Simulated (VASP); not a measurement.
# Sb (Fm-3m) in VASP: further runs

Sb is run at these levels: PBEsol; tasks: single point.

Everything below comes from runs of VASP 6.6.1. Logs are shortened: lines on timing, memory, paths and dates and some standing lists are left out, and cuts for length are marked.

## 1. The cell of the first run

The structure is cubic, space group Fm-3m (No. 225). The conventional cell has a = 3.578 Å, b = 3.578 Å, c = 3.578 Å, α = 90.00°, β = 90.00°, γ = 90.00°. Within 3.3 Å of Sb (site symmetry m-3m) lie 12 Sb at 2.53 Å.

This isn't the form of Sb at room conditions, which is rhombohedral.

## 2. Single point, PBEsol

INCAR reads:

```
SYSTEM = Sb
ALGO = Normal
EDIFF = 1E-6
ENCUT = 500
GGA = PS
GGA_COMPAT = .FALSE.
ISIF = 2
ISMEAR = 0
LASPH = .TRUE.
LCHARG = .TRUE.
LELF = .TRUE.
LREAL = .FALSE.
LVHAR = .TRUE.
LWAVE = .FALSE.
NBANDS = 8
NELM = 120
PREC = Accurate
SIGMA = 0.1
```

KPOINTS reads:

```
k-points
0
G
  8 8 8
  0 0 0
```

POSCAR reads:

```
Sb
1.0
    0.0000000000      1.7890535127      1.7890535127
    1.7890535127      0.0000000000      1.7890535127
    1.7890535127      1.7890535127      0.0000000000
Sb
1
Direct
    0.0000000000      0.0000000000      0.0000000000
```

Potentials or basis: VASP PAW PBE potentials, release 64 (Sb).

Run with:

```bash
cat potpaw_PBE.64/Sb/POTCAR > POTCAR
mpirun -np 1 vasp_std > vasp.out
```

OUTCAR:

```text
SYSTEM = Sb
   EDIFF = 1E-6
   ENCUT = 500
   GGA = PS
   ISIF = 2
   ISMEAR = 0
   LASPH = .TRUE.
   LREAL = .FALSE.
   NELM = 120
   PREC = Accurate

 ion  position               nearest neighbor table
   1  0.000  0.000  0.000-

  LATTYP: Found a face centered cubic cell.
 ALAT       =     3.5781070254

  Lattice vectors:

 A1 = (   0.0000000000,   1.7890535127,   1.7890535127)
 A2 = (   1.7890535127,   0.0000000000,   1.7890535127)
 A3 = (   1.7890535127,   1.7890535127,   0.0000000000)

Analysis of symmetry for initial positions (statically):
=====================================================================
 Subroutine PRICEL returns:
 Original cell was already a primitive cell.

 Routine SETGRP: Setting up the symmetry group for a
 face centered cubic supercell.

 Subroutine GETGRP returns: Found 48 space group operations
 (whereof 48 operations were pure point group operations)
 out of a pool of 48 trial point group operations.

The static configuration has the point symmetry O_h .

Analysis of symmetry for dynamics (positions and initial velocities):
=====================================================================
 Subroutine PRICEL returns:
 Original cell was already a primitive cell.

 Routine SETGRP: Setting up the symmetry group for a
 face centered cubic supercell.

 Subroutine GETGRP returns: Found 48 space group operations
 (whereof 48 operations were pure point group operations)
 out of a pool of 48 trial point group operations.

The dynamic configuration has the point symmetry O_h .

 Subroutine INISYM returns: Found 48 space group operations
 (whereof 48 operations are pure point group operations),
 and found     1 'primitive' translations

----------------------------------------------------------------------------------------

                                     Primitive cell

  volume of cell :      11.4525

  direct lattice vectors                    reciprocal lattice vectors
     0.000000000  1.789053513  1.789053513    -0.279477386  0.279477386  0.279477386
     1.789053513  0.000000000  1.789053513     0.279477386 -0.279477386  0.279477386
     1.789053513  1.789053513  0.000000000     0.279477386  0.279477386 -0.279477386

  length of vectors
     2.530103741  2.530103741  2.530103741     0.484069033  0.484069033  0.484069033

  position of ions in fractional coordinates (direct lattice)
     0.000000000  0.000000000  0.000000000

  ion indices of the primitive-cell ions
   primitive index   ion index
                 1           1

----------------------------------------------------------------------------------------

 KPOINTS: k-points

Automatic generation of k-mesh.
 Grid dimensions read from file:
 generate k-points for:    8    8    8

 Generating k-lattice:

  Cartesian coordinates                     Fractional coordinates (reciprocal lattice)
    -0.034934673  0.034934673  0.034934673     0.125000000  0.000000000  0.000000000
     0.034934673 -0.034934673  0.034934673     0.000000000  0.125000000  0.000000000
     0.034934673  0.034934673 -0.034934673     0.000000000  0.000000000  0.125000000

  Length of vectors
     0.060508629  0.060508629  0.060508629

  Shift w.r.t. Gamma in fractional coordinates (k-lattice)
     0.000000000  0.000000000  0.000000000

 Subroutine IBZKPT returns following result:
 ===========================================

 Found     29 irreducible k-points:

 Following reciprocal coordinates:
            Coordinates               Weight
  0.000000  0.000000  0.000000      1.000000
  0.125000  0.000000  0.000000      8.000000
  0.250000  0.000000  0.000000      8.000000
  0.375000  0.000000  0.000000      8.000000
  0.500000  0.000000  0.000000      4.000000
  0.125000  0.125000  0.000000      6.000000
[... 16 lines left out ...]
  0.500000  0.250000  0.125000     48.000000
 -0.375000  0.250000  0.125000     24.000000
 [... further k-points ...]
   k-points           NKPTS =     29   k-points in BZ     NKDIM =     29   number of bands    NBANDS=      8
   number of dos      NEDOS =    301   number of ions     NIONS =      1
   total plane-waves  NPLWV =   5832
   dimension x,y,z NGX =    18 NGY =   18 NGZ =   18
   dimension x,y,z NGXF=    36 NGYF=   36 NGZF=   36
   ions per type =               1
   NGX,Y,Z   is equivalent  to a cutoff of  11.83, 11.83, 11.83 a.u.
   NGXF,Y,Z  is equivalent  to a cutoff of  23.65, 23.65, 23.65 a.u.
 SYSTEM =  Sb
   PREC   = accura    normal or accurate (medium, high low for compatibility)
   ISTART =      0    job   : 0-new  1-cont  2-samecut
   ICHARG =      2    charge: 1-file 2-atom 10-const
   ISPIN  =      1    spin polarized calculation?
   LNONCOLLINEAR =      F non collinear calculations
   LSORBIT =      F    spin-orbit coupling
   LASPH  =      T    aspherical Exc in radial PAW
   ENCUT  =  500.0 eV  36.75 Ry    6.06 a.u.   4.61  4.61  4.61*2*pi/ulx,y,z
   NELM   =    120;   NELMIN=  2; NELMDL= -5     # of ELM steps
   EDIFF  = 0.1E-05   stopping-criterion for ELM
   LREAL  =      F    real-space projection
   EDIFFG = 0.1E-04   stopping-criterion for IOM
   NSW    =      0    number of steps for IOM
   IBRION =     -1    ionic relax: 0-MD 1-quasi-New 2-CG
   NFREE  =      0    steps in history (QN), initial steepest desc. (CG)
   ISIF   =      2    stress and relaxation
   ISYM   =      2    0-nonsym 1-usesym 2-fastsym
   POTIM  = 0.5000    time-step for ionic-motion
   TEBEG  =    0.0;   TEEND  =   0.0 temperature during run
   PSTRESS=    0.0 pullay stress
   NELECT =       5.0000    total number of electrons
   NUPDOWN=      -1.0000    fix difference up-down
   EMIN   =  10.00;   EMAX   =-10.00  energy-range for DOS
   EFERMI =   0.00;   METHOD = LEGACY
   ISMEAR =     0;   SIGMA  =   0.10  broadening in eV -4-tet -1-fermi 0-gaus
   EFERMI_NEDOS =   21; number of points for ismear=-14 and -15
   IALGO  =     38    algorithm
   IMIX   =      4    mixing-type and parameters
     AMIX     =   0.40;   BMIX     =  1.00
     AMIX_MAG =   1.60;   BMIX_MAG =  1.00
  volume/ion in A,a.u.               =      11.45        77.29
  Fermi-wavevector in a.u.,A,eV,Ry     =   1.241933  2.346913 20.985593  1.542398
  Thomas-Fermi vector in A             =   2.376309
   LORBIT       =      0    0 simple, 1 ext, 2 COOP (PROOUT), +10 PAW based schemes
   GGA     = PS    functional components
   LHFCALC =     F    Hartree Fock is set to
   AEXX    =    0.0000 exact exchange contribution
   IVDW    =     0    specifies the selected vdW correction
   LEPSILON=     F    determine dielectric tensor
   LRPA    =     F    only Hartree local field effects (RPA)
 non-spin polarized calculation
 Gauss-broadening in eV      SIGMA  =   0.10
  energy-cutoff  :      500.00
  volume of cell :       11.45
 maximum number of plane-waves:       303
   NGX =  9   NGY =  9   NGZ =  9

 number of electron       5.0000000 magnetization

 Free energy of the ion-electron system (eV)
  ---------------------------------------------------
  ext. energy  EPLUGINS =         0.00000000
  ---------------------------------------------------
  free energy    TOTEN  =         3.89958580 eV

  energy without entropy =        3.90736994  energy(sigma->0) =        3.90347787

 E-fermi :  25.5563     XC(G=0): -14.4438

 val. band max:       25.0856717291   @ k =   0.5000   0.5000   0.0000
 cond. band min:      25.5643551256   @ k =   0.5000   0.2500   0.1250
 fundamental gap:      0.4786833965
 Fermi energy:        25.5562884554

 k-point     1 :       0.0000    0.0000    0.0000
  band No.  band energies     occupation
      1       1.6335      2.00000
      2      32.9340      0.00000
      3      37.1410      0.00000
      4      37.1410      0.00000
      5      37.1410      0.00000
      6      38.6358      0.00000
      7      38.6358      0.00000
      8      38.6358      0.00000

 k-point     2 :       0.1250    0.0000    0.0000
  band No.  band energies     occupation
      1       2.2637      2.00000
      2      30.8920      0.00000
      3      34.3277      0.00000
      4      36.1945      0.00000
      5      36.1945      0.00000
      6      39.9435      0.00000
      7      39.9435      0.00000
      8      40.7058      0.00000

 k-point     3 :       0.2500    0.0000    0.0000
  band No.  band energies     occupation
      1       4.1797      2.00000
      2      24.5050      2.00000
      3      33.7330      0.00000
      4      35.1563      0.00000
      5      35.1563      0.00000
      6      39.3689      0.00000
      7      39.3689      0.00000
      8      41.2526      0.00000

 k-point     4 :       0.3750    0.0000    0.0000
  band No.  band energies     occupation
      1       7.4204      2.00000
      2      17.9104      2.00000
      3      32.8801      0.00000
      4      34.2802      0.00000
      5      34.2802      0.00000
      6      37.6722      0.00000
      7      37.6722      0.00000
      8      41.1131      0.00000

 k-point     5 :       0.5000    0.0000    0.0000
  band No.  band energies     occupation
      1      11.4053      2.00000
      2      12.7198      2.00000
      3      32.4637      0.00000
      4      33.8522      0.00000
      5      33.8522      0.00000
      6      37.1026      0.00000
      7      37.1026      0.00000
      8      41.0596      0.00000
[... 177 lines left out ...]
 k-point    22 :       0.3750    0.2500    0.1250
  band No.  band energies     occupation
      1       5.8921      2.00000
      2      25.5774      0.76498
      3      26.0831      0.00000
      4      31.5543      0.00000
      5      35.3836      0.00000
      6      38.2356      0.00000
      7      40.7848      0.00000
      8      42.9409      0.00000

 k-point    23 :       0.5000    0.2500    0.1250
  band No.  band energies     occupation
      1       9.1496      2.00000
      2      19.4003      2.00000
      3      25.5644      0.90917
      4      28.6339      0.00000
      5      35.6091      0.00000
      6      38.6061      0.00000
      7      42.0808      0.00000
      8      43.7343      0.00000

 k-point    24 :      -0.3750    0.2500    0.1250
  band No.  band energies     occupation
      1      13.4032      2.00000
      2      14.0273      2.00000
      3      26.3570      0.00000
      4      26.6934      0.00000
      5      35.2711      0.00000
      6      38.3761      0.00000
      7      43.7158      0.00000
      8      45.4997      0.00000

 [... further k-points ...]
[... 5 lines left out ...]
  --------------------------------------------------------------------------------------
  -------------------------------------------------------------------------------------
  Total       27.9225315     27.9225315     27.9225315     -0.0000000      0.0000000     -0.0000000
  in kB     3906.2981006   3906.2981006   3906.2981006     -0.0000000      0.0000000     -0.0000000
  external PRESSURE =    3906.2981006 kB  Pullay stress =       0.0000000 kB

 VOLUME and BASIS-vectors are now :
 -----------------------------------------------------------------------------
  energy-cutoff  :      500.00
  volume of cell :       11.45
      direct lattice vectors                 reciprocal lattice vectors
     0.000000000  1.789053513  1.789053513    -0.279477386  0.279477386  0.279477386
     1.789053513  0.000000000  1.789053513     0.279477386 -0.279477386  0.279477386
     1.789053513  1.789053513  0.000000000     0.279477386  0.279477386 -0.279477386

 POSITION                                       TOTAL-FORCE (eV/Angst)
 -----------------------------------------------------------------------------------
      0.00000      0.00000      0.00000         0.000000      0.000000      0.000000
 -----------------------------------------------------------------------------------
    total drift:                                0.000000     -0.000000     -0.000000

  FREE ENERGIE OF THE ION-ELECTRON SYSTEM (eV)
  ---------------------------------------------------
  free  energy   TOTEN  =         3.8995858038 eV

  energy  without entropy=        3.9073699430  energy(sigma->0) =        3.90347787
```

It took 4.6 s on 1 thread of AMD EPYC 7R13, shared host; peak memory 0.09 GiB.

What came out:

- Free energy: 3.8996 eV
- Pressure: 390.6 GPa
- Band gap on the k mesh: zero (an odd number of electrons rules out a gap without spin polarisation)

Levels at points of the mesh, in eV from the Fermi level:
| k point | band 1 | band 2 | band 3 | band 4 | band 5 |
| --- | --- | --- | --- | --- | --- |
| (0.00, 0.00, 0.00) | -23.92 | 7.38 | 11.58 | 11.58 | 11.58 |
| (0.50, 0.00, 0.00) | -14.15 | -12.84 | 6.91 | 8.30 | 8.30 |
| (0.50, 0.50, 0.00) | -11.95 | -8.05 | -0.47 | -0.47 | 4.86 |

Caveat: the k points lie up to 0.38 Å⁻¹ apart, too coarse for converged energies and pressures of a metal; the PAW data sets were made with another functional, which shifts forces and pressure a little; spin-orbit coupling is left out, which moves the levels of the heavy elements.

## 3. Single point, PBEsol

This run uses another cell than the first one, of 26.22 Å³/atom.

INCAR reads:

```
SYSTEM = Sb
  PREC = Accurate
  ENCUT = 500
  EDIFF = 1E-6
  ISMEAR = 0
  SIGMA = 0.1
  LREAL = .False.
  LASPH = .True.
  NELM = 120
  ALGO = Normal
  ISIF = 2
  LWAVE = .False.
  LCHARG = .False.
  GGA = PS
  NBANDS = 8
  GGA_COMPAT = .False.
```

KPOINTS reads:

```
regular mesh
0
Gamma
  10 10 10
  0 0 0
```

POSCAR reads:

```
Sb
1.0
    0.0000000000      2.3579839808      2.3579839808
    2.3579839808      0.0000000000      2.3579839808
    2.3579839808      2.3579839808      0.0000000000
Sb
1
Direct
    0.0000000000      0.0000000000      0.0000000000
```

Potentials or basis: VASP PAW PBE potentials, release 64 (Sb).

Run with:

```bash
cat potpaw_PBE.64/Sb/POTCAR > POTCAR
mpirun -np 1 vasp_std > vasp.out
```

It took 9.2 s on 1 thread of AMD EPYC 7R13, shared host; peak memory 0.11 GiB.

The run converged. Its results:

| Item | Value |
| --- | --- |
| Free energy | -4.2978 eV |
| Pressure | -0.2 GPa |
| Band gap on the k mesh | zero (an odd number of electrons rules out a gap without spin polarisation) |

Levels at points of the mesh, in eV from the Fermi level:
```
           k point  band 1  band 2  band 3  band 4  band 5  band 6
(0.00, 0.00, 0.00)  -13.11    5.55    5.55    5.55   10.12   10.12
(0.50, 0.00, 0.00)   -9.21   -5.96    3.79    3.79    8.39    9.23
(0.50, 0.50, 0.00)   -7.51   -5.04    0.42    0.42    4.19    4.64
```

Caveat: the PAW data sets were made with another functional, which shifts forces and pressure a little; spin-orbit coupling is left out, which moves the levels of the heavy elements.
